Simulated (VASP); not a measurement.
# ZrIn2Te2 in VASP: notebook

Runs on ZrIn2Te2. Level: PBE. Tasks: single point.

Program: VASP 6.6.1. These are calculated values, not measurements. Logs are shortened: lines on timing, memory, paths and dates and some standing lists are left out, and cuts for length are marked.

## Step 1: The cell of the first run

Symmetry: I4/mmm, No. 139, tetragonal system. The conventional cell has a = 6.030 Å, b = 6.030 Å, c = 9.261 Å, α = 90.00°, β = 90.00°, γ = 90.00°. Within 3.6 Å of Zr (site symmetry 4/mmm) lie 2 Te at 2.75 Å and 4 In at 3.01 Å. In (site symmetry mmm) has 2 Zr at 3.01 Å and 8 Te at 3.56 to 4.08 Å and 4 In at 4.26 Å within 4.3 Å. Within 3.6 Å of Te (site symmetry 4mm) lie 1 Zr at 2.75 Å and 4 In at 3.56 Å.

The cell was generated, and may not be a known phase.

## Step 2: Single point, PBE

Contents of INCAR:

```
PREC = Accurate
ENCUT = 500
EDIFF = 1E-6
ISMEAR = 0
SIGMA = 0.2
LREAL = False
LASPH = True
NELM = 120
ALGO = Normal
ISIF = 2
LWAVE = False
LCHARG = False
GGA = PE
NBANDS = 33
GGA_COMPAT = False
```

Contents of KPOINTS:

```
Automatic mesh
0
Gamma
  4 4 4
```

Contents of POSCAR:

```
ZrIn2Te2
1.0
   -3.0149004212      3.0149004212      4.6306802165
    3.0149004212     -3.0149004212      4.6306802165
    3.0149004212      3.0149004212     -4.6306802165
Zr In Te
1 2 2
Direct
    0.0000000000      0.0000000000      0.0000000000
    0.5000000000      0.0000000000      0.5000000000
    0.0000000000      0.5000000000      0.5000000000
    0.2965848386      0.2965848386      0.0000000000
    0.7034151614      0.7034151614      0.0000000000
```

Potentials or basis: VASP PAW PBE potentials, release 64 (Zr_sv, In_d, Te).

Run with:

```bash
$ cat potpaw_PBE.64/Zr_sv/POTCAR potpaw_PBE.64/In_d/POTCAR potpaw_PBE.64/Te/POTCAR > POTCAR
$ mpirun -np 1 vasp_std > vasp.out
```

OUTCAR:

```text
PREC = Accurate
   ENCUT = 500
   EDIFF = 1E-6
   ISMEAR = 0
   LREAL = False
   LASPH = True
   NELM = 120
   ISIF = 2
   GGA = PE

 ion  position               nearest neighbor table
   1  0.000  0.000  0.000-   4 2.75   5 2.75   2 3.01   3 3.01   3 3.01   2 3.01
   2  0.500  0.000  0.500-   1 3.01   1 3.01   4 3.56   5 3.56   4 3.56   5 3.56
   3  0.000  0.500  0.500-   1 3.01   1 3.01   4 3.56   5 3.56   5 3.56   4 3.56
   4  0.297  0.297  0.000-   1 2.75   2 3.56   3 3.56   2 3.56   3 3.56
   5  0.703  0.703  0.000-   1 2.75   2 3.56   3 3.56   2 3.56   3 3.56

  LATTYP: Found a body centered tetragonal cell.
 ALAT       =     6.0298008424
 C/A-ratio  =     1.5359313972

  Lattice vectors:

 A1 = (  -3.0149004212,   3.0149004212,   4.6306802165)
 A2 = (   3.0149004212,  -3.0149004212,   4.6306802165)
 A3 = (   3.0149004212,   3.0149004212,  -4.6306802165)

Analysis of symmetry for initial positions (statically):
=====================================================================
 Subroutine PRICEL returns:
 Original cell was already a primitive cell.

 Routine SETGRP: Setting up the symmetry group for a
 body centered tetragonal supercell.

 Subroutine GETGRP returns: Found 16 space group operations
 (whereof 16 operations were pure point group operations)
 out of a pool of 16 trial point group operations.

The static configuration has the point symmetry D_4h.

Analysis of symmetry for dynamics (positions and initial velocities):
=====================================================================
 Subroutine PRICEL returns:
 Original cell was already a primitive cell.

 Routine SETGRP: Setting up the symmetry group for a
 body centered tetragonal supercell.

 Subroutine GETGRP returns: Found 16 space group operations
 (whereof 16 operations were pure point group operations)
 out of a pool of 16 trial point group operations.

The dynamic configuration has the point symmetry D_4h.

 Subroutine INISYM returns: Found 16 space group operations
 (whereof 16 operations are pure point group operations),
 and found     1 'primitive' translations

----------------------------------------------------------------------------------------

                                     Primitive cell

  volume of cell :     168.3646

  direct lattice vectors                    reciprocal lattice vectors
    -3.014900421  3.014900421  4.630680217     0.000000000  0.165842957  0.107975497
     3.014900421 -3.014900421  4.630680217     0.165842957  0.000000000  0.107975497
     3.014900421  3.014900421 -4.630680217     0.165842957  0.165842957  0.000000000

  length of vectors
     6.294636476  6.294636476  6.294636476     0.197895413  0.197895413  0.234537359

  position of ions in fractional coordinates (direct lattice)
     0.000000000  0.000000000  0.000000000
     0.500000000  0.000000000  0.500000000
     0.000000000  0.500000000  0.500000000
     0.296584839  0.296584839  0.000000000
     0.703415161  0.703415161  0.000000000

  ion indices of the primitive-cell ions
   primitive index   ion index
                 1           1
                 2           2
                 3           3
                 4           4
                 5           5

----------------------------------------------------------------------------------------

 KPOINTS: Automatic mesh

Automatic generation of k-mesh.
 Grid dimensions read from file:
 generate k-points for:    4    4    4

 Generating k-lattice:

  Cartesian coordinates                     Fractional coordinates (reciprocal lattice)
     0.000000000  0.041460739  0.026993874     0.250000000  0.000000000  0.000000000
     0.041460739  0.000000000  0.026993874     0.000000000  0.250000000  0.000000000
     0.041460739  0.041460739  0.000000000     0.000000000  0.000000000  0.250000000

  Length of vectors
     0.049473853  0.049473853  0.058634340

  Shift w.r.t. Gamma in fractional coordinates (k-lattice)
     0.000000000  0.000000000  0.000000000

 Subroutine IBZKPT returns following result:
 ===========================================

 Found     13 irreducible k-points:

 Following reciprocal coordinates:
            Coordinates               Weight
  0.000000  0.000000  0.000000      1.000000
  0.250000  0.000000  0.000000      8.000000
  0.500000  0.000000  0.000000      4.000000
  0.250000  0.250000  0.000000      8.000000
  0.500000  0.250000 -0.000000     16.000000
 -0.250000  0.250000  0.000000      4.000000
  0.500000  0.500000  0.000000      2.000000
  0.250000  0.250000  0.250000      2.000000
 -0.250000  0.250000  0.250000      4.000000
  0.500000  0.500000  0.250000      4.000000
 -0.250000  0.500000  0.250000      8.000000
 -0.250000 -0.250000  0.250000      2.000000
  0.500000  0.500000  0.500000      1.000000
   k-points           NKPTS =     13   k-points in BZ     NKDIM =     13   number of bands    NBANDS=     33
   number of dos      NEDOS =    301   number of ions     NIONS =      5
   total plane-waves  NPLWV = 110592
   dimension x,y,z NGX =    48 NGY =   48 NGZ =   48
   dimension x,y,z NGXF=    96 NGYF=   96 NGZF=   96
   ions per type =               1   2   2
   NGX,Y,Z   is equivalent  to a cutoff of  12.68, 12.68, 12.68 a.u.
   NGXF,Y,Z  is equivalent  to a cutoff of  25.35, 25.35, 25.35 a.u.
 SYSTEM =  unknown system
   PREC   = accura    normal or accurate (medium, high low for compatibility)
   ISTART =      0    job   : 0-new  1-cont  2-samecut
   ICHARG =      2    charge: 1-file 2-atom 10-const
   ISPIN  =      1    spin polarized calculation?
   LNONCOLLINEAR =      F non collinear calculations
   LSORBIT =      F    spin-orbit coupling
   LASPH  =      T    aspherical Exc in radial PAW
   ENCUT  =  500.0 eV  36.75 Ry    6.06 a.u.  11.48 11.48 11.48*2*pi/ulx,y,z
   NELM   =    120;   NELMIN=  2; NELMDL= -5     # of ELM steps
   EDIFF  = 0.1E-05   stopping-criterion for ELM
   LREAL  =      F    real-space projection
   EDIFFG = 0.1E-04   stopping-criterion for IOM
   NSW    =      0    number of steps for IOM
   IBRION =     -1    ionic relax: 0-MD 1-quasi-New 2-CG
   NFREE  =      0    steps in history (QN), initial steepest desc. (CG)
   ISIF   =      2    stress and relaxation
   ISYM   =      2    0-nonsym 1-usesym 2-fastsym
   POTIM  = 0.5000    time-step for ionic-motion
   TEBEG  =    0.0;   TEEND  =   0.0 temperature during run
   PSTRESS=    0.0 pullay stress
   NELECT =      50.0000    total number of electrons
   NUPDOWN=      -1.0000    fix difference up-down
   EMIN   =  10.00;   EMAX   =-10.00  energy-range for DOS
   EFERMI =   0.00;   METHOD = LEGACY
   ISMEAR =     0;   SIGMA  =   0.20  broadening in eV -4-tet -1-fermi 0-gaus
   EFERMI_NEDOS =   21; number of points for ismear=-14 and -15
   IALGO  =     38    algorithm
   IMIX   =      4    mixing-type and parameters
     AMIX     =   0.40;   BMIX     =  1.00
     AMIX_MAG =   1.60;   BMIX_MAG =  1.00
  volume/ion in A,a.u.               =      33.67       227.24
  Fermi-wavevector in a.u.,A,eV,Ry     =   1.092231  2.064018 16.231329  1.192969
  Thomas-Fermi vector in A             =   2.228493
   LORBIT       =      0    0 simple, 1 ext, 2 COOP (PROOUT), +10 PAW based schemes
   GGA     = PE    functional components
   LHFCALC =     F    Hartree Fock is set to
   AEXX    =    0.0000 exact exchange contribution
   IVDW    =     0    specifies the selected vdW correction
   LEPSILON=     F    determine dielectric tensor
   LRPA    =     F    only Hartree local field effects (RPA)
 non-spin polarized calculation
 Gauss-broadening in eV      SIGMA  =   0.20
  energy-cutoff  :      500.00
  volume of cell :      168.36
 maximum number of plane-waves:      4297
 NGX is ok and might be reduce to    48

 number of electron      50.0000007 magnetization

 Free energy of the ion-electron system (eV)
  ---------------------------------------------------
  ext. energy  EPLUGINS =         0.00000000
  ---------------------------------------------------
  free energy    TOTEN  =       -19.93300639 eV

  energy without entropy =      -19.86239311  energy(sigma->0) =      -19.89769975

 E-fermi :   4.9779     XC(G=0):  -9.0776

 val. band max:        4.9643907861   @ k =   0.2500   0.2500   0.0000
 cond. band min:       5.0770029409   @ k =   0.5000   0.2500  -0.0000
 fundamental gap:      0.1126121548
 Fermi energy:         4.9779351671

 k-point     1 :       0.0000    0.0000    0.0000
  band No.  band energies     occupation
      1     -44.2014      2.00000
      2     -22.2977      2.00000
      3     -22.2977      2.00000
      4     -22.1635      2.00000
      5      -9.3088      2.00000
      6      -9.2865      2.00000
[... 25 lines left out ...]
     32       8.1159      0.00000
     33       9.4695      0.00000

 k-point     2 :       0.2500    0.0000    0.0000
  band No.  band energies     occupation
      1     -44.2014      2.00000
      2     -22.3003      2.00000
      3     -22.2977      2.00000
      4     -22.1637      2.00000
      5      -9.3010      2.00000
      6      -9.2826      2.00000
[... 25 lines left out ...]
     32       8.4722      0.00000
     33       8.9090      0.00000

 k-point     3 :       0.5000    0.0000    0.0000
  band No.  band energies     occupation
      1     -44.2013      2.00000
      2     -22.3029      2.00000
      3     -22.2978      2.00000
      4     -22.1639      2.00000
      5      -9.2966      2.00000
      6      -9.2793      2.00000
[... 25 lines left out ...]
     32       8.4530      0.00000
     33       8.5843      0.00000

 k-point     4 :       0.2500    0.2500    0.0000
  band No.  band energies     occupation
      1     -44.2013      2.00000
      2     -22.3004      2.00000
      3     -22.3004      2.00000
      4     -22.1639      2.00000
      5      -9.2877      2.00000
      6      -9.2836      2.00000
[... 277 lines left out ...]
     32       8.6114      0.00000
     33       8.7551      0.00000

 k-point    12 :      -0.2500   -0.2500    0.2500
  band No.  band energies     occupation
      1     -44.2014      2.00000
      2     -22.2977      2.00000
      3     -22.2977      2.00000
      4     -22.1637      2.00000
      5      -9.3053      2.00000
      6      -9.2893      2.00000
[... 25 lines left out ...]
     32       7.8704      0.00000
     33       9.1629      0.00000

 k-point    13 :       0.5000    0.5000    0.5000
  band No.  band energies     occupation
      1     -44.2014      2.00000
      2     -22.2978      2.00000
      3     -22.2978      2.00000
      4     -22.1640      2.00000
      5      -9.3037      2.00000
      6      -9.2928      2.00000
[... 25 lines left out ...]
     32       8.5070      0.00000
     33       8.5072      0.00000

------------------------ aborting loop because EDIFF is reached ----------------------------------------

  FORCE on cell =-STRESS in cart. coord.  units (eV):
  Direction    XX          YY          ZZ          XY          YZ          ZX
  --------------------------------------------------------------------------------------
  -------------------------------------------------------------------------------------
  Total       -0.1734213     -0.1734213     -0.5172397      0.0000000      0.0000000     -0.0000000
  in kB       -1.6502981     -1.6502981     -4.9221146      0.0000000      0.0000000     -0.0000000
  external PRESSURE =      -2.7409036 kB  Pullay stress =       0.0000000 kB

 VOLUME and BASIS-vectors are now :
 -----------------------------------------------------------------------------
  energy-cutoff  :      500.00
  volume of cell :      168.36
      direct lattice vectors                 reciprocal lattice vectors
    -3.014900421  3.014900421  4.630680217     0.000000000  0.165842957  0.107975497
     3.014900421 -3.014900421  4.630680217     0.165842957  0.000000000  0.107975497
     3.014900421  3.014900421 -4.630680217     0.165842957  0.165842957  0.000000000

 POSITION                                       TOTAL-FORCE (eV/Angst)
 -----------------------------------------------------------------------------------
      0.00000      0.00000      0.00000         0.000000      0.000000      0.000000
      0.00000      3.01490      0.00000         0.000000      0.000000      0.000000
      3.01490      0.00000      0.00000         0.000000      0.000000      0.000000
      0.00000      0.00000      2.74678        -0.000000     -0.000000      0.025583
      0.00000      0.00000      6.51458        -0.000000     -0.000000     -0.025583
 -----------------------------------------------------------------------------------
    total drift:                               -0.000000     -0.000000      0.000000

  FREE ENERGIE OF THE ION-ELECTRON SYSTEM (eV)
  ---------------------------------------------------
  free  energy   TOTEN  =       -19.9330063874 eV

  energy  without entropy=      -19.8623931138  energy(sigma->0) =      -19.89769975
```

Wall time 72 s (1 thread of Intel Xeon 8481C, shared host); peak memory 0.35 GiB.

Results:

| Item | Value |
| --- | --- |
| Free energy | -19.9330 eV |
| Pressure | -0.3 GPa |
| Largest force | 0.026 eV/Å |
| Band gap on the k mesh | zero (bands 25 and 26 overlap by 1.25 eV) |

Forces in eV/Å, atoms in the order of the input:
```
Zr   0.000  0.000  0.000
In   0.000  0.000  0.000
In   0.000  0.000  0.000
Te   0.000  0.000  0.026
Te   0.000  0.000 -0.026
```

Stress tensor (GPa, compression positive):
```
-0.17  0.00  0.00
 0.00 -0.17  0.00
 0.00  0.00 -0.49
```

Caveat: spin-orbit coupling is left out, which moves the levels of the heavy elements.

## Step 3: Single point, PBE

This run uses another cell than the first one, of 28.45 Å³/atom.

Contents of INCAR:

```
SYSTEM = ZrIn2Te2
ALGO = Normal ; EDIFF = 1E-6
ENCUT = 500 ; GGA = PE
GGA_COMPAT = .False. ; ISIF = 2
ISMEAR = 0 ; LASPH = .True.
LCHARG = .True. ; LELF = .True.
LREAL = .False. ; LVHAR = .True.
LWAVE = .False. ; NBANDS = 33
NELM = 120 ; PREC = Accurate
SIGMA = 0.2
```

Contents of KPOINTS:

```
k-points
0
Gamma
  4 4 4
  0 0 0
```

Contents of POSCAR:

```
ZrIn2Te2
1.0
    0.0000000000      2.7824768579      9.1923056521
    2.7811715470      0.0000000000      9.1923056521
    2.7811715470      2.7824768579      0.0000000000
Zr In Te
1 2 2
Direct
    0.0000000000      0.0000000000      0.0000000000
    0.7500000000      0.7500000000      0.7500000000
    0.2500000000      0.2500000000      0.2500000000
    0.4120271527      0.4120271527      0.5879728473
    0.5879728473      0.5879728473      0.4120271527
```

Potentials or basis: VASP PAW PBE potentials, release 64 (Zr_sv, In_d, Te).

Run with:

```bash
$ cat potpaw_PBE.64/Zr_sv/POTCAR potpaw_PBE.64/In_d/POTCAR potpaw_PBE.64/Te/POTCAR > POTCAR
$ mpirun -np 1 vasp_std > vasp.out
```

It took 3.3 min on 1 thread of Intel Xeon (Emerald Rapids), shared host; peak memory 0.41 GiB.

Results (log left out):

- Free energy: -20.7576 eV
- Pressure: 0.0 GPa
- Largest force: 0.024 eV/Å
- Band gap on the k mesh: zero (bands 25 and 26 overlap by 0.71 eV)

Forces on the atoms (eV/Å):
```
Zr   0.000  0.000  0.000
In   0.000  0.000  0.000
In   0.000  0.000  0.000
Te   0.000  0.000  0.024
Te   0.000  0.000 -0.024
```

Stress tensor (GPa, compression positive):
```
-0.18  0.00  0.00
 0.00 -0.16  0.00
 0.00  0.00  0.44
```

Levels at points of the mesh, in eV from the Fermi level:
```csv
k point,band 22,band 23,band 24,band 25,band 26,band 27,band 28,band 29
"(0.00, 0.00, 0.00)",-1.34,-1.34,-1.23,0.52,0.52,0.61,1.05,1.69
"(0.50, 0.00, 0.00)",-2.24,-1.50,-0.36,-0.11,0.70,1.31,1.93,2.05
"(0.50, 0.50, 0.00)",-1.51,-1.23,-0.16,-0.08,0.67,0.68,0.69,1.05
"(0.50, 0.00, 0.50)",-3.45,-2.97,-2.93,-2.36,0.06,0.37,1.21,1.51
"(0.00, 0.50, 0.50)",-3.45,-2.96,-2.94,-2.36,0.06,0.37,1.21,1.51
```

Caveat: the k points lie up to 0.41 Å⁻¹ apart, too coarse for converged energies and pressures of a metal; spin-orbit coupling is left out, which moves the levels of the heavy elements.

The gap in the log of VASP goes by the Fermi energy; the results here count the filled bands.